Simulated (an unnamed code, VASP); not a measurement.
# Two plane-wave programs on CuO

Contents of INCAR:

```
PREC     = Accurate       # precision mode
ENCUT    = 820            # plane-wave cutoff, eV
EDIFF    = 1E-7           # SCF threshold, eV
ISMEAR   = -1             # smearing method
SIGMA    = 0.05           # smearing width, eV
LREAL    = F              # projectors in reciprocal space
LASPH    = T              # aspherical terms in the spheres
NELM     = 200            # most SCF steps
ALGO     = Normal         # electronic algorithm
ISIF     = 3              # what is computed and relaxed
LWAVE    = F              # write WAVECAR
LCHARG   = F              # write CHGCAR
LMAXMIX  = 4              # l up to which the mixer works
LDAU     = T              # DFT+U
LDAUTYPE = 2            
LDAUL    = 2 -1           # shell
LDAUU    = 8 0            # U, eV
LDAUJ    = 0 0          
LDAUPRINT= 1            
GGA      = PE             # functional
IBRION   = 2              # ionic algorithm
NSW      = 60             # ionic steps
EDIFFG   = -0.01          # ionic threshold
GGA_COMPAT= F            
NELMIN   = 4
```

KPOINTS

```
Automatic mesh
0
Gamma
  10 10 10
```

File POSCAR:

```
CuO
1.0
    2.5525506100      0.0000000000      0.0000000000
    0.0000000000      2.5525506100      0.0000000000
    0.0000000000      0.0000000000      2.5525506100
Cu O
1 1
Direct
    0.0000000000      0.0000000000      0.0000000000
    0.5000000000      0.5000000000      0.5000000000
```

input.yaml

```yaml
crystal:
  lattice:
    - [2.55255061, 0.0, 0.0]
    - [0.0, 2.55255061, 0.0]
    - [0.0, 0.0, 2.55255061]
  atoms:
    - { symbol: Cu, position: [0.0, 0.0, 0.0] }
    - { symbol: O, position: [0.5, 0.5, 0.5] }
hamiltonian:
  xc: pbe
  pseudopotentials: { kind: paw }
  hubbard: { sites: [{ species: Cu, l: d, u_eff: 8.0 }] }
kpoints:
  mp_grid: { grid: [10, 10, 10] }
scf:
  occupations: { method: fermi_dirac, width: 0.05 }
output:
  forces: true
  stress: true
  eigenvalues: true
relax:
  f_tol: 0.01
  max_steps: 40
  cell: { stress_tol: 0.05 }
```

Alike in both runs: task relaxation of cell and atoms; functional PBE; k mesh 10 × 10 × 10; occupations fermi-dirac, width 0.05 eV; no spin polarisation; Hubbard terms Cu d U = 8.0 eV.

```csv
,VASP,unnamed code
version,VASP 6.6.1,unnamed code
potentials or method,"VASP PAW PBE potentials, release 64 (Cu_sv_GW, O)",unnamed-code PAW
plane-wave cutoff (eV),820,420
valence electrons in the cell,25,25
```

The unnamed code gave:

* gap on the k mesh at the Fermi level, each at its own relaxed structure (eV): none
* relaxed volume (Å³/atom): 9.59
* relaxed length of the cell vector where the two differ most in proportion (Å): 2.677

**Question.** What did VASP give for the same quantities?

**Answer.** gap on the k mesh at the Fermi level, each at its own relaxed structure (eV): none; relaxed volume (Å³/atom): 9.04; relaxed length of the cell vector where the two differ most in proportion (Å): 2.624.

The programs project onto different local orbitals, so the same U acts differently, and such runs can settle in different states. A gap of «none» marks a metal or a gap that the smearing closes.

Noted on the unnamed code's run: the volume moved by over 15 %; the plane-wave basis is chosen anew once the cell has moved, so the energies of steps on either side of that aren't comparable.

How long it took:

- unnamed code: 7.5 s of wall time on 2 threads of an Arm Neoverse V2, started by `dft run input.yaml --threads 2 --pin off --max-ram 5632MiB --backend cpu --events-out ev --progress --plain --runs-dir out`.

Each time is that of a single run on a host shared with other jobs, which can slow it. The unnamed code's time covers its whole relaxation, of 9 steps. The unnamed code was a development build. These times show the scale of the cost.
